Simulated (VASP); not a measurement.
Ho2O, 6 atoms in the cell. Symmetry: P4_2/nmc, No. 137, tetragonal system. The conventional cell has a = 3.547 Å, b = 3.547 Å, c = 10.053 Å, α = 90.00°, β = 90.00°, γ = 90.00°. Ho (site symmetry 2mm) has 2 O at 2.14 Å within 2.8 Å. Within 2.8 Å of O (site symmetry -4m2) lie 4 Ho at 2.14 Å. 

* Program: VASP 6.6.1
* Task: relaxation of shape and atoms at fixed volume
* Functional: PBE
* Potentials or basis: VASP PAW PBE potentials, release 64 (Ho_3, O), 4f in core
* Cutoff: 600 eV
* k mesh: 8 × 8 × 4
* Occupations: gaussian, width 0.1 eV
* Spin: no spin polarisation
* Dipole correction: no
* Further INCAR settings: ALGO = Normal; EDIFF = 1e-07; IBRION = 2; EDIFFG = -0.01; NSW = 50; ISIF = 4

Potentials or basis: VASP PAW PBE potentials, release 64 (Ho_3, O), 4f in core.

Run with:

```sh
$ cat potpaw_PBE.64/Ho_3/POTCAR potpaw_PBE.64/O/POTCAR > POTCAR
$ mpirun -np 1 vasp_std > vasp.out
```

Hardware: 1 thread of Intel(R) Xeon(R) 6975P-C (Granite Rapids), with other jobs on the host.

Task: Estimate the wall time of this run.

Result: Run time: 5.7 min on 1 thread of Intel(R) Xeon(R) 6975P-C (Granite Rapids) (shared host), peak memory 0.34 GiB. Counts: scf iterations 53, k points 45, ion steps 6.
